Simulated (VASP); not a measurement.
# WSe2 in VASP: single point with PBEsol+D4

Aim: the single point of WSe2 with PBEsol+D4.

All numbers are computed with VASP 6.6.1; they aren't measurements. Logs are shortened: lines on timing, memory, paths and dates and some standing lists are left out, and cuts for length are marked.

## 1. The cell of the first run

The cell holds a slab with vacuum, 3 atoms: a = 3.250 Å, b = 3.250 Å, c = 24.760 Å, α = 90.00°, β = 90.00°, γ = 120.00°.

## 2. Single point, PBEsol+D4

Contents of INCAR:

```
SYSTEM = WSe2
PREC = Accurate ; ENCUT = 400
EDIFF = 1E-6 ; ISMEAR = 0
SIGMA = 0.04 ; LREAL = .FALSE.
LASPH = .TRUE. ; NELM = 120
ALGO = Normal ; ISIF = 2
LWAVE = .FALSE. ; LCHARG = .FALSE.
LDIPOL = .TRUE. ; IDIPOL = 3
DIPOL = 0.5 0.5 0.377 ; GGA = PS
IVDW = 13 ; NBANDS = 20
GGA_COMPAT = .FALSE. ; NELMDL = -8
```

Contents of KPOINTS:

```
Automatic mesh
0
G
  12 12 1
  0 0 0
```

Contents of POSCAR:

```
WSe2
1.0
    3.2499135292      0.0000000000      0.0000000000
   -1.6249567646      2.8145076764      0.0000000000
    0.0000000000      0.0000000000     24.7600000000
Se W
2 1
Direct
    0.6666666667      0.3333333333      0.3091536476
    0.6666666667      0.3333333333      0.4446819809
    0.3333333333      0.6666666667      0.3768966534
```

Potentials or basis: VASP PAW PBE potentials, release 64 (Se, W_sv).

Started as:

```
$ cat potpaw_PBE.64/Se/POTCAR potpaw_PBE.64/W_sv/POTCAR > POTCAR
$ mpirun -np 1 vasp_std > vasp.out
```

OUTCAR:

```text
SYSTEM = WSe2
   PREC = Accurate
   ENCUT = 400
   EDIFF = 1E-6
   ISMEAR = 0
   LREAL = .FALSE.
   LASPH = .TRUE.
   NELM = 120
   ISIF = 2
   GGA = PS
   IVDW = 13
   NELMDL = -8

 ion  position               nearest neighbor table
   1  0.667  0.333  0.309-   3 2.52   3 2.52   3 2.52
   2  0.667  0.333  0.445-   3 2.52   3 2.52   3 2.52
   3  0.333  0.667  0.377-   1 2.52   1 2.52   1 2.52   2 2.52   2 2.52   2 2.52

  LATTYP: Found a hexagonal cell.
 ALAT       =     3.2499135292
 C/A-ratio  =     7.6186642437

  Lattice vectors:

 A1 = (   3.2499135292,   0.0000000000,   0.0000000000)
 A2 = (  -1.6249567646,   2.8145076764,   0.0000000000)
 A3 = (   0.0000000000,   0.0000000000,  24.7600000000)

Analysis of symmetry for initial positions (statically):
=====================================================================
 Subroutine PRICEL returns:
 Original cell was already a primitive cell.

 Routine SETGRP: Setting up the symmetry group for a
 hexagonal supercell.

 Subroutine GETGRP returns: Found  6 space group operations
 (whereof  6 operations were pure point group operations)
 out of a pool of 24 trial point group operations.

The static configuration has the point symmetry C_3v.

Analysis of symmetry for dynamics (positions and initial velocities):
=====================================================================
 Subroutine PRICEL returns:
 Original cell was already a primitive cell.

 Routine SETGRP: Setting up the symmetry group for a
 hexagonal supercell.

 Subroutine GETGRP returns: Found  6 space group operations
 (whereof  6 operations were pure point group operations)
 out of a pool of 24 trial point group operations.

The dynamic configuration has the point symmetry C_3v.

 Subroutine INISYM returns: Found  6 space group operations
 (whereof  6 operations are pure point group operations),
 and found     1 'primitive' translations

----------------------------------------------------------------------------------------

                                     Primitive cell

  volume of cell :     226.4774

  direct lattice vectors                    reciprocal lattice vectors
     3.249913529  0.000000000  0.000000000     0.307700494  0.177650963  0.000000000
    -1.624956765  2.814507676  0.000000000     0.000000000  0.355301927  0.000000000
     0.000000000  0.000000000 24.760000000     0.000000000  0.000000000  0.040387722

  length of vectors
     3.249913529  3.249913529 24.760000000     0.355301927  0.355301927  0.040387722

  position of ions in fractional coordinates (direct lattice)
     0.666666667  0.333333333  0.309153648
     0.666666667  0.333333333  0.444681981
     0.333333333  0.666666667  0.376896653

  ion indices of the primitive-cell ions
   primitive index   ion index
                 1           1
                 2           2
                 3           3

----------------------------------------------------------------------------------------

 KPOINTS: Automatic mesh

Automatic generation of k-mesh.
 Grid dimensions read from file:
 generate k-points for:   12   12    1

 Generating k-lattice:

  Cartesian coordinates                     Fractional coordinates (reciprocal lattice)
     0.025641708  0.014804247  0.000000000     0.083333333  0.000000000  0.000000000
     0.000000000  0.029608494  0.000000000     0.000000000  0.083333333  0.000000000
     0.000000000  0.000000000  0.040387722     0.000000000  0.000000000  1.000000000

  Length of vectors
     0.029608494  0.029608494  0.040387722

  Shift w.r.t. Gamma in fractional coordinates (k-lattice)
     0.000000000  0.000000000  0.000000000

 Subroutine IBZKPT returns following result:
 ===========================================

 Found     19 irreducible k-points:

 Following reciprocal coordinates:
            Coordinates               Weight
  0.000000  0.000000  0.000000      1.000000
  0.083333  0.000000  0.000000      6.000000
  0.166667  0.000000  0.000000      6.000000
  0.250000  0.000000  0.000000      6.000000
  0.333333 -0.000000  0.000000      6.000000
  0.416667  0.000000  0.000000      6.000000
[... 11 lines left out ...]
  0.333333  0.250000  0.000000     12.000000
  0.333333  0.333333  0.000000      2.000000
   k-points           NKPTS =     19   k-points in BZ     NKDIM =     19   number of bands    NBANDS=     20
   number of dos      NEDOS =    301   number of ions     NIONS =      3
   total plane-waves  NPLWV =  93312
   dimension x,y,z NGX =    24 NGY =   24 NGZ =  162
   dimension x,y,z NGXF=    48 NGYF=   48 NGZF=  324
   ions per type =               2   1
   NGX,Y,Z   is equivalent  to a cutoff of  12.28, 12.28, 10.88 a.u.
   NGXF,Y,Z  is equivalent  to a cutoff of  24.55, 24.55, 21.75 a.u.
 SYSTEM =  WSe2
   PREC   = accura    normal or accurate (medium, high low for compatibility)
   ISTART =      0    job   : 0-new  1-cont  2-samecut
   ICHARG =      2    charge: 1-file 2-atom 10-const
   ISPIN  =      1    spin polarized calculation?
   LNONCOLLINEAR =      F non collinear calculations
   LSORBIT =      F    spin-orbit coupling
   LASPH  =      T    aspherical Exc in radial PAW
   ENCUT  =  400.0 eV  29.40 Ry    5.42 a.u.   5.30  5.30 40.38*2*pi/ulx,y,z
   NELM   =    120;   NELMIN=  2; NELMDL= -8     # of ELM steps
   EDIFF  = 0.1E-05   stopping-criterion for ELM
   LREAL  =      F    real-space projection
   EDIFFG = 0.1E-04   stopping-criterion for IOM
   NSW    =      0    number of steps for IOM
   IBRION =     -1    ionic relax: 0-MD 1-quasi-New 2-CG
   NFREE  =      0    steps in history (QN), initial steepest desc. (CG)
   ISIF   =      2    stress and relaxation
   ISYM   =      2    0-nonsym 1-usesym 2-fastsym
   POTIM  = 0.5000    time-step for ionic-motion
   TEBEG  =    0.0;   TEEND  =   0.0 temperature during run
   PSTRESS=    0.0 pullay stress
   NELECT =      26.0000    total number of electrons
   NUPDOWN=      -1.0000    fix difference up-down
   EMIN   =  10.00;   EMAX   =-10.00  energy-range for DOS
   EFERMI =   0.00;   METHOD = LEGACY
   ISMEAR =     0;   SIGMA  =   0.04  broadening in eV -4-tet -1-fermi 0-gaus
   EFERMI_NEDOS =   21; number of points for ismear=-14 and -15
   IALGO  =     38    algorithm
   IMIX   =      4    mixing-type and parameters
     AMIX     =   0.40;   BMIX     =  1.00
     AMIX_MAG =   1.60;   BMIX_MAG =  1.00
  volume/ion in A,a.u.               =      75.49       509.45
  Fermi-wavevector in a.u.,A,eV,Ry     =   0.795654  1.503568  8.613379  0.633065
  Thomas-Fermi vector in A             =   1.902024
   LORBIT       =      0    0 simple, 1 ext, 2 COOP (PROOUT), +10 PAW based schemes
   GGA     = PS    functional components
   LHFCALC =     F    Hartree Fock is set to
   AEXX    =    0.0000 exact exchange contribution
   IVDW    =    13    specifies the selected vdW correction
   LEPSILON=     F    determine dielectric tensor
   LRPA    =     F    only Hartree local field effects (RPA)
 non-spin polarized calculation
 Gauss-broadening in eV      SIGMA  =   0.04
  energy-cutoff  :      400.00
  volume of cell :      226.48
 maximum number of plane-waves:      4144
 NGX is ok and might be reduce to    24
   NGX = 11   NGY = 11   NGZ = 81

 dipolmoment           0.000000      0.000000      0.000016 electrons x Angstroem

 number of electron      26.0000001 magnetization

 dipolmoment           0.000000      0.000000     -0.000049 electrons x Angstroem

 Free energy of the ion-electron system (eV)
  ---------------------------------------------------
  ext. energy  EPLUGINS =         0.00000000
  ---------------------------------------------------
  free energy    TOTEN  =       -23.22922546 eV

  energy without entropy =      -23.22922546  energy(sigma->0) =      -23.22922546

 E-fermi :  -1.9808     XC(G=0):  -3.2987

 val. band max:       -2.1820851577   @ k =   0.3333   0.3333   0.0000
 cond. band min:      -0.5187929393   @ k =   0.1667   0.1667   0.0000
 fundamental gap:      1.6632922185
 Fermi energy:        -1.9808093539

 k-point     1 :       0.0000    0.0000    0.0000
  band No.  band energies     occupation
      1     -76.1015      2.00000
      2     -40.3828      2.00000
      3     -40.2110      2.00000
      4     -40.2110      2.00000
      5     -17.1522      2.00000
      6     -15.8507      2.00000
[... 12 lines left out ...]
     19       2.6382      0.00000
     20       3.0052      0.00000

 k-point     2 :       0.0833    0.0000    0.0000
  band No.  band energies     occupation
      1     -76.1006      2.00000
      2     -40.3793      2.00000
      3     -40.2293      2.00000
      4     -40.2152      2.00000
      5     -17.0411      2.00000
      6     -15.7944      2.00000
[... 12 lines left out ...]
     19       2.7806      0.00000
     20       3.2061      0.00000

 k-point     3 :       0.1667    0.0000    0.0000
  band No.  band energies     occupation
      1     -76.0983      2.00000
      2     -40.3697      2.00000
      3     -40.2789      2.00000
      4     -40.2269      2.00000
      5     -16.7220      2.00000
      6     -15.6331      2.00000
[... 12 lines left out ...]
     19       3.1830      0.00000
     20       3.6336      0.00000

 k-point     4 :       0.2500    0.0000    0.0000
  band No.  band energies     occupation
      1     -76.0952      2.00000
      2     -40.3566      2.00000
      3     -40.3460      2.00000
      4     -40.2427      2.00000
      5     -16.2398      2.00000
      6     -15.3917      2.00000
[... 314 lines left out ...]
 k-point    18 :       0.3333    0.2500    0.0000
  band No.  band energies     occupation
      1     -76.0878      2.00000
      2     -40.4318      2.00000
      3     -40.3514      2.00000
      4     -40.3255      2.00000
      5     -14.7671      2.00000
      6     -14.6624      2.00000
[... 12 lines left out ...]
     19       5.0259      0.00000
     20       6.3024      0.00000

 k-point    19 :       0.3333    0.3333    0.0000
  band No.  band energies     occupation
      1     -76.0874      2.00000
      2     -40.4108      2.00000
      3     -40.3836      2.00000
      4     -40.3237      2.00000
      5     -14.6689      2.00000
      6     -14.6094      2.00000
[... 12 lines left out ...]
     19       4.4129      0.00000
     20       6.5379      0.00000

------------------------ aborting loop because EDIFF is reached ----------------------------------------

 vacuum level on the upper side and lower side of the slab       (xc-potential included)        -0.009        -0.008

  DFT-D4 for vdW energy calculation

  Edisp (eV):   -0.58350

  FORCE on cell =-STRESS in cart. coord.  units (eV):
  Direction    XX          YY          ZZ          XY          YZ          ZX
  --------------------------------------------------------------------------------------
  -------------------------------------------------------------------------------------
  Total       0.13337     0.13337     0.19524     0.00000     0.00000     0.00000
  in kB       0.94351     0.94351     1.38122     0.00000     0.00000     0.00000
  external pressure =        1.09 kB  Pullay stress =        0.00 kB

 VOLUME and BASIS-vectors are now :
 -----------------------------------------------------------------------------
  energy-cutoff  :      400.00
  volume of cell :      226.48
      direct lattice vectors                 reciprocal lattice vectors
     3.249913529  0.000000000  0.000000000     0.307700494  0.177650963  0.000000000
    -1.624956765  2.814507676  0.000000000     0.000000000  0.355301927  0.000000000
     0.000000000  0.000000000 24.760000000     0.000000000  0.000000000  0.040387722

 POSITION                                       TOTAL-FORCE (eV/Angst)
 -----------------------------------------------------------------------------------
      1.62496      0.93817      7.65464        -0.000000      0.000000     -0.072262
      1.62496      0.93817     11.01033        -0.000000      0.000000      0.056495
     -0.00000      1.87634      9.33196         0.000000     -0.000000      0.015766
 -----------------------------------------------------------------------------------
    total drift:                                0.000000     -0.000000      0.000222

  FREE ENERGIE OF THE ION-ELECTRON SYSTEM (eV)
  ---------------------------------------------------
  free  energy   TOTEN  =       -23.8127226387 eV

  energy  without entropy=      -23.8127226387  energy(sigma->0) =      -23.81272264

 vacuum level on the upper side and lower side of the slab         2.919         2.921
```

Run time: 2.2 min. Hardware: 1 thread of Intel Xeon 8259CL, shared host; peak memory 0.31 GiB.

Results:

```yaml
Free_energy: -23.8127 eV
Largest_force: 0.072 eV/Å
Band_gap_on_the_k_mesh: 1.66 eV (least direct gap 1.77 eV)
Dispersion_energy_per_atom: -0.195 eV
```

Forces in eV/Å, atoms in the order of the input:
```
Se   0.000  0.000 -0.072
Se   0.000  0.000  0.056
W    0.000  0.000  0.016
```

Caveat: the PAW data sets were made with another functional, which shifts forces and pressure a little; spin-orbit coupling is left out, which moves the levels of the heavy elements.
